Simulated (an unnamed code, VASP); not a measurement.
## Two plane-wave programs on Ge3As2

```xyz
10
Lattice="3.5465 2.0476 5.2644 -3.5465 2.0476 5.2644 0.0000 -4.0952 5.2644" Properties=species:S:1:pos:R:3 pbc="T T T"
Ge   -1.7056    2.0476    9.2127
Ge   -0.9204   -2.5009    9.2127
Ge    2.6261    0.4533    9.2127
Ge    1.7056   -2.0476    6.5805
Ge    0.9204    2.5009    6.5805
Ge   -2.6261   -0.4533    6.5805
As    0.0000    0.0000    5.9476
As    0.0000    0.0000    1.9490
As    0.0000    0.0000    9.8456
As    0.0000    0.0000   13.8442
```

Alike in both runs: functional PBE; k mesh 6 × 6 × 6; occupations gaussian, width 0.1 eV; no spin polarisation.

The unnamed code relaxed the structure, and its values are those at the end. VASP's run is a single point on that final structure, the one shown.

|  | VASP | unnamed code |
| --- | --- | --- |
| version | VASP 6.6.1 | unnamed code |
| potentials or method | VASP PAW PBE potentials, release 64 (Ge_d, As) | scalar-relativistic, plane waves, PAW |
| plane-wave cutoff (eV) | 520 | 420 |
| valence electrons in the cell | 104 | 144 |

```tsv
	VASP	unnamed code	unnamed code less VASP
gap on the k mesh at the Fermi level (eV)	none	none	-
pressure (GPa)	0.1	0.0	-0.07
rms of the force components (eV/Å)	0.006	0.000	-0.0056
```

A gap of «none» marks a metal or a gap that the smearing closes. With one functional, cell and mesh, what is left measures potentials, basis and numerics. VASP's potentials hold 104 valence electrons a cell and the unnamed code's 144, so a difference there can come from the potentials and not from the codes.

Time and hardware:

- unnamed code: 8.6 min of wall time on 1 thread of an Arm Neoverse V1, started by `dft run input.yaml --threads 1 --pin off --max-ram 2560MiB --backend cpu --events-out ev --progress --plain --runs-dir out`.

Each run was timed once on a host shared with other jobs, which can slow it. The unnamed code's time covers its whole relaxation, of 10 steps. The unnamed code was a development build.
